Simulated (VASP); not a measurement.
# Al36H in VASP: single point with PBE+D3(BJ)

Aim: the single point of Al36H with PBE+D3(BJ).

All numbers are computed with VASP 6.6.1; they aren't measurements. Logs are shortened: lines on timing, memory, paths and dates and some standing lists are left out, and cuts for length are marked.

**1. The cell of the first run**

The cell holds a slab with vacuum, 37 atoms: a = 5.629 Å, b = 5.629 Å, c = 35.907 Å, α = 90.00°, β = 90.00°, γ = 120.00°.

**2. Single point, PBE+D3(BJ)**

File INCAR:

```
PREC = Accurate
ENCUT = 520
EDIFF = 1E-6
ISMEAR = 0
SIGMA = 0.1
LREAL = Auto
LASPH = T
NELM = 60
ALGO = Normal
ISIF = 2
LWAVE = F
LCHARG = T
LDIPOL = T
IDIPOL = 3
DIPOL = 0.5 0.5 0.377
GGA = PE
IVDW = 12
LELF = T
LVHAR = T
LVACPOTAV = T
NBANDS = 78
```

File KPOINTS:

```
regular mesh
0
Gamma
  6 6 1
```

File POSCAR:

```
Al36H
1.0
    5.6288445219      0.0000000000      0.0000000000
   -2.8144222609      4.8747223499      0.0000000000
    0.0000000000      0.0000000000     35.9073562080
Al H
36 1
Direct
    0.1666666667      0.3333333333      0.1113977865
    0.1666666667      0.8333333333      0.1113977865
    0.6666666667      0.3333333333      0.1113977865
    0.6666666667      0.8333333333      0.1113977865
    0.0000000000      0.0000000000      0.1757372983
    0.0000000000      0.5000000000      0.1757372983
    0.5000000000      0.0000000000      0.1757372983
    0.5000000000      0.5000000000      0.1757372983
    0.3333333333      0.1666666667      0.2400768102
    0.3333333333      0.6666666667      0.2400768102
    0.8333333333      0.1666666667      0.2400768102
    0.8333333333      0.6666666667      0.2400768102
    0.0000000000      0.0000000000      0.3044163221
    0.0000000000      0.5000000000      0.3044163221
    0.5000000000      0.0000000000      0.3044163221
    0.5000000000      0.5000000000      0.3044163221
    0.1666666667      0.3333333333      0.3682539347
    0.1666666667      0.8333333333      0.3682539347
    0.6666666667      0.3333333333      0.3682539347
    0.6666666667      0.8333333333      0.3682539347
    0.0000000000      0.0000000000      0.4320699059
    0.0000000000      0.5000000000      0.4320699059
    0.5000000000      0.0000000000      0.4320699059
    0.5000000000      0.5000000000      0.4320699059
    0.3333333333      0.1666666667      0.4967844642
    0.3333333333      0.6666666667      0.4967844642
    0.8333333333      0.1666666667      0.4967844642
    0.8333333333      0.6666666667      0.4967844642
    0.0000000000      0.0000000000      0.5611166564
    0.0000000000      0.5000000000      0.5611166564
    0.5000000000      0.0000000000      0.5611166564
    0.5000000000      0.5000000000      0.5611166564
    0.1666666667      0.3333333333      0.6268174153
    0.1666666667      0.8333333333      0.6268174153
    0.6666666667      0.3333333333      0.6268174153
    0.6666666667      0.8333333333      0.6268174153
    0.3333333333      0.4166666667      0.6964410318
```

Potentials or basis: VASP PAW PBE potentials, release 64 (Al, H).

The run is started by

```sh
$ cat potpaw_PBE.64/Al/POTCAR potpaw_PBE.64/H/POTCAR > POTCAR
$ mpirun -np 1 vasp_std > vasp.out
```

OUTCAR:

```text
PREC = Accurate
   ENCUT = 520
   EDIFF = 1E-6
   ISMEAR = 0
   LREAL = Auto
   LASPH = T
   NELM = 60
   ISIF = 2
   GGA = PE
   IVDW = 12
 IVDW          = 12

 ion  position               nearest neighbor table
   1  0.167  0.333  0.111-   2 2.81   2 2.81   3 2.81   3 2.81   4 2.81   4 2.81   5 2.82   8 2.82
                             6 2.82
   2  0.167  0.833  0.111-   1 2.81   1 2.81   4 2.81   4 2.81   3 2.81   3 2.81   6 2.82   7 2.82
                             5 2.82
   3  0.667  0.333  0.111-   4 2.81   4 2.81   1 2.81   1 2.81   2 2.81   2 2.81   7 2.82   6 2.82
                             8 2.82
   4  0.667  0.833  0.111-   3 2.81   3 2.81   2 2.81   2 2.81   1 2.81   1 2.81   8 2.82   5 2.82
                             7 2.82
   5  0.000  0.000  0.176-   6 2.81   6 2.81   7 2.81   7 2.81   8 2.81   8 2.81   1 2.82   4 2.82
                             2 2.82  12 2.82   9 2.82  11 2.82
   6  0.000  0.500  0.176-   5 2.81   5 2.81   8 2.81   8 2.81   7 2.81   7 2.81   2 2.82   3 2.82
                             1 2.82  11 2.82  10 2.82  12 2.82
   7  0.500  0.000  0.176-   8 2.81   8 2.81   5 2.81   5 2.81   6 2.81   6 2.81   3 2.82   2 2.82
                             4 2.82  10 2.82  11 2.82   9 2.82
   8  0.500  0.500  0.176-   7 2.81   7 2.81   6 2.81   6 2.81   5 2.81   5 2.81   4 2.82   1 2.82
                             3 2.82   9 2.82  12 2.82  10 2.82
   9  0.333  0.167  0.240-  10 2.81  10 2.81  11 2.81  11 2.81  12 2.81  12 2.81  16 2.82   8 2.82
[... 40 lines left out ...]
                            27 2.82  33 2.86  36 2.86  34 2.86
  30  0.000  0.500  0.561-  29 2.81  29 2.81  32 2.81  32 2.81  31 2.81  31 2.81  27 2.82  26 2.82
                            28 2.82  34 2.86  35 2.86  33 2.86
  31  0.500  0.000  0.561-  32 2.81  32 2.81  29 2.81  29 2.81  30 2.81  30 2.81  26 2.82  27 2.82
                            25 2.82  35 2.86  34 2.86  36 2.86
  32  0.500  0.500  0.561-  31 2.81  31 2.81  30 2.81  30 2.81  29 2.81  29 2.81  25 2.82  28 2.82
                            26 2.82  36 2.86  33 2.86  35 2.86
  33  0.167  0.333  0.627-  34 2.81  34 2.81  35 2.81  35 2.81  36 2.81  36 2.81  29 2.86  32 2.86
                            30 2.86
  34  0.167  0.833  0.627-  33 2.81  33 2.81  36 2.81  36 2.81  35 2.81  35 2.81  30 2.86  31 2.86
                            29 2.86
  35  0.667  0.333  0.627-  36 2.81  36 2.81  33 2.81  33 2.81  34 2.81  34 2.81  31 2.86  30 2.86
                            32 2.86
  36  0.667  0.833  0.627-  35 2.81  35 2.81  34 2.81  34 2.81  33 2.81  33 2.81  32 2.86  29 2.86
                            31 2.86
  37  0.333  0.417  0.696-

  LATTYP: Found a hexagonal cell.
 ALAT       =     5.6288445219
 C/A-ratio  =     6.3791700176

  Lattice vectors:

 A1 = (   5.6288445219,   0.0000000000,   0.0000000000)
 A2 = (  -2.8144222609,   4.8747223499,   0.0000000000)
 A3 = (   0.0000000000,   0.0000000000,  35.9073562080)

Analysis of symmetry for initial positions (statically):
=====================================================================
 Subroutine PRICEL returns:
 Original cell was already a primitive cell.

 Routine SETGRP: Setting up the symmetry group for a
 hexagonal supercell.

 Subroutine GETGRP returns: Found  2 space group operations
 (whereof  1 operations were pure point group operations)
 out of a pool of 24 trial point group operations.

The static configuration has the point symmetry C_1 .
 The point group associated with its full space group is C_1h.

Analysis of symmetry for dynamics (positions and initial velocities):
=====================================================================
 Subroutine PRICEL returns:
 Original cell was already a primitive cell.

 Routine SETGRP: Setting up the symmetry group for a
 hexagonal supercell.

 Subroutine GETGRP returns: Found  2 space group operations
 (whereof  1 operations were pure point group operations)
 out of a pool of 24 trial point group operations.

The dynamic configuration has the point symmetry C_1 .
 The point group associated with its full space group is C_1h.

 Subroutine INISYM returns: Found  2 space group operations
 (whereof  1 operations are pure point group operations),
 and found     1 'primitive' translations

----------------------------------------------------------------------------------------

                                     Primitive cell

  volume of cell :     985.2639

  direct lattice vectors                    reciprocal lattice vectors
     5.628844522  0.000000000  0.000000000     0.177656355  0.102569944  0.000000000
    -2.814422261  4.874722350  0.000000000     0.000000000  0.205139889  0.000000000
[... 106 lines left out ...]
 ===========================================

 Found     13 irreducible k-points:

 Following reciprocal coordinates:
            Coordinates               Weight
  0.000000  0.000000  0.000000      1.000000
  0.166667  0.000000  0.000000      2.000000
  0.000000  0.166667  0.000000      4.000000
  0.333333  0.000000  0.000000      2.000000
  0.000000  0.333333  0.000000      4.000000
  0.500000  0.000000  0.000000      1.000000
  0.000000  0.500000  0.000000      2.000000
  0.166667  0.166667  0.000000      4.000000
 -0.166667  0.333333  0.000000      2.000000
  0.333333  0.166667  0.000000      4.000000
 -0.166667  0.500000  0.000000      4.000000
  0.500000  0.333333  0.000000      4.000000
  0.333333  0.333333  0.000000      2.000000
   k-points           NKPTS =     13   k-points in BZ     NKDIM =     13   number of bands    NBANDS=     78
   number of dos      NEDOS =    301   number of ions     NIONS =     37
   total plane-waves  NPLWV = 476280
   dimension x,y,z NGX =    42 NGY =   42 NGZ =  270
   dimension x,y,z NGXF=    84 NGYF=   84 NGZF=  540
   ions per type =              36   1
   NGX,Y,Z   is equivalent  to a cutoff of  12.40, 12.40, 12.50 a.u.
   NGXF,Y,Z  is equivalent  to a cutoff of  24.81, 24.81, 25.00 a.u.
 SYSTEM =  unknown system
   PREC   = accura    normal or accurate (medium, high low for compatibility)
   ISTART =      0    job   : 0-new  1-cont  2-samecut
   ICHARG =      2    charge: 1-file 2-atom 10-const
   ISPIN  =      1    spin polarized calculation?
   LNONCOLLINEAR =      F non collinear calculations
   LSORBIT =      F    spin-orbit coupling
   LASPH  =      T    aspherical Exc in radial PAW
   ENCUT  =  520.0 eV  38.22 Ry    6.18 a.u.  10.47 10.47 66.76*2*pi/ulx,y,z
   NELM   =     60;   NELMIN=  2; NELMDL= -5     # of ELM steps
   EDIFF  = 0.1E-05   stopping-criterion for ELM
   LREAL  =      T    real-space projection
   EDIFFG = 0.1E-04   stopping-criterion for IOM
   NSW    =      0    number of steps for IOM
   IBRION =     -1    ionic relax: 0-MD 1-quasi-New 2-CG
   NFREE  =      0    steps in history (QN), initial steepest desc. (CG)
   ISIF   =      2    stress and relaxation
   ISYM   =      2    0-nonsym 1-usesym 2-fastsym
   POTIM  = 0.5000    time-step for ionic-motion
   TEBEG  =    0.0;   TEEND  =   0.0 temperature during run
   PSTRESS=    0.0 pullay stress
   NELECT =     109.0000    total number of electrons
   NUPDOWN=      -1.0000    fix difference up-down
   EMIN   =  10.00;   EMAX   =-10.00  energy-range for DOS
   EFERMI =   0.00;   METHOD = LEGACY
   ISMEAR =     0;   SIGMA  =   0.10  broadening in eV -4-tet -1-fermi 0-gaus
   EFERMI_NEDOS =   21; number of points for ismear=-14 and -15
   IALGO  =     38    algorithm
   IMIX   =      4    mixing-type and parameters
     AMIX     =   0.40;   BMIX     =  1.00
     AMIX_MAG =   1.60;   BMIX_MAG =  1.00
  volume/ion in A,a.u.               =      26.63       179.70
  Fermi-wavevector in a.u.,A,eV,Ry     =   0.785898  1.485132  8.403442  0.617636
  Thomas-Fermi vector in A             =   1.890327
   LORBIT       =      0    0 simple, 1 ext, 2 COOP (PROOUT), +10 PAW based schemes
   GGA     = PE    functional components
   LHFCALC =     F    Hartree Fock is set to
   AEXX    =    0.0000 exact exchange contribution
   IVDW    =    12    specifies the selected vdW correction
   LEPSILON=     F    determine dielectric tensor
   LRPA    =     F    only Hartree local field effects (RPA)
 non-spin polarized calculation
 Gauss-broadening in eV      SIGMA  =   0.10
  energy-cutoff  :      520.00
  volume of cell :      985.26
 maximum number of plane-waves:     26641
 NGX is ok and might be reduce to    42

 dipolmoment           0.000000      0.000000     -0.006836 electrons x Angstroem

 number of electron     109.0000000 magnetization

 dipolmoment           0.000000      0.000000      0.235129 electrons x Angstroem

 Free energy of the ion-electron system (eV)
  ---------------------------------------------------
  ext. energy  EPLUGINS =         0.00000000
  ---------------------------------------------------
  free energy    TOTEN  =      -133.12602955 eV

  energy without entropy =     -133.04625992  energy(sigma->0) =     -133.08614474

 E-fermi :   2.8956     XC(G=0):  -6.6178

 val. band max:        2.8916837120   @ k =   0.1667   0.0000   0.0000
 cond. band min:       2.9004927016   @ k =   0.1667   0.1667   0.0000
 fundamental gap:      0.0088089896
 Fermi energy:         2.8956182795

 k-point     1 :       0.0000    0.0000    0.0000
  band No.  band energies     occupation
      1      -8.4103      2.00000
      2      -8.1459      2.00000
      3      -7.7595      2.00000
      4      -7.2065      2.00000
      5      -6.5270      2.00000
      6      -5.7136      2.00000
[... 886 lines left out ...]
     65       5.5065      0.00000
     66       5.5073      0.00000
 [bands above 66 left out]

------------------------ aborting loop because EDIFF is reached ----------------------------------------

 Edisp (eV)  -11.28010

 E8    (eV) :    -5.1098

  FORCE on cell =-STRESS in cart. coord.  units (eV):
  Direction    XX          YY          ZZ          XY          YZ          ZX
  --------------------------------------------------------------------------------------
  -------------------------------------------------------------------------------------
  Total      -3.94973    -3.66870    -2.89723    -0.24337    -0.29810    -0.51633
  in kB      -6.42281    -5.96582    -4.71130    -0.39576    -0.48475    -0.83962
  external pressure =       -5.70 kB  Pullay stress =        0.00 kB

 VOLUME and BASIS-vectors are now :
 -----------------------------------------------------------------------------
  energy-cutoff  :      520.00
  volume of cell :      985.26
      direct lattice vectors                 reciprocal lattice vectors
     5.628844522  0.000000000  0.000000000     0.177656355  0.102569944  0.000000000
    -2.814422261  4.874722350  0.000000000     0.000000000  0.205139889  0.000000000
     0.000000000  0.000000000 35.907356208     0.000000000  0.000000000  0.027849447

 POSITION                                       TOTAL-FORCE (eV/Angst)
 -----------------------------------------------------------------------------------
      0.00000      1.62491      4.00000         0.021220      0.012251     -0.106345
     -1.40721      4.06227      4.00000         0.003615      0.002087     -0.105478
      2.81442      1.62491      4.00000        -0.023022      0.010066     -0.100143
      1.40721      4.06227      4.00000        -0.002793     -0.024971     -0.100143
      0.00000      0.00000      6.31026         0.007335      0.042069      0.120268
     -1.40721      2.43736      6.31026         0.040101     -0.014682      0.120268
[... 29 lines left out ...]
      1.40721      4.06227     22.50736        -0.012946     -0.010897      0.114500
      0.70361      2.03113     25.00736        -0.202815     -0.117095     -1.436620
 -----------------------------------------------------------------------------------
    total drift:                               -0.000002     -0.000001     -0.028590

  FREE ENERGIE OF THE ION-ELECTRON SYSTEM (eV)
  ---------------------------------------------------
  free  energy   TOTEN  =      -144.4061287167 eV

  energy  without entropy=     -144.3263590877  energy(sigma->0) =     -144.36624390

 vacuum level on the upper side and lower side of the slab         8.517         6.966
```

Wall time 1.8 h (1 thread of AMD EPYC 7R13, shared host); peak memory 1.3 GiB.

What came out:

| Quantity | Value |
| --- | --- |
| Free energy | -144.4061 eV |
| Largest force | 1.456 eV/Å |
| Band gap on the k mesh | zero (an odd number of electrons rules out a gap without spin polarisation) |
| Dispersion energy per atom | -0.305 eV |

Forces in eV/Å, atoms in the order of the input:
```
Al   0.021  0.012 -0.106
Al   0.004  0.002 -0.105
Al  -0.023  0.010 -0.100
Al  -0.003 -0.025 -0.100
Al   0.007  0.042  0.120
Al   0.040 -0.015  0.120
Al  -0.009 -0.005  0.138
Al  -0.039 -0.023  0.090
Al  -0.015  0.031 -0.025
Al   0.019 -0.028 -0.025
Al   0.014  0.008 -0.029
Al  -0.019 -0.011 -0.025
Al   0.015  0.011  0.009
Al   0.017  0.007  0.009
Al  -0.014 -0.008 -0.007
Al  -0.021 -0.012  0.048
Al   0.027  0.016  0.031
Al   0.001  0.000 -0.001
Al  -0.026  0.009 -0.008
Al  -0.006 -0.027 -0.008
Al   0.020  0.025  0.009
Al   0.031  0.005  0.009
Al  -0.007 -0.004  0.059
Al  -0.030 -0.018 -0.019
Al  -0.006  0.009 -0.042
Al   0.005 -0.010 -0.042
Al  -0.008 -0.005  0.009
Al   0.011  0.006  0.017
Al  -0.016 -0.009 -0.022
Al  -0.016 -0.010 -0.022
Al   0.046  0.026 -0.050
Al  -0.004 -0.002  0.071
Al   0.227  0.131  1.235
Al  -0.010 -0.006 -0.027
Al  -0.016 -0.006  0.115
Al  -0.013 -0.011  0.115
H   -0.203 -0.117 -1.437
```
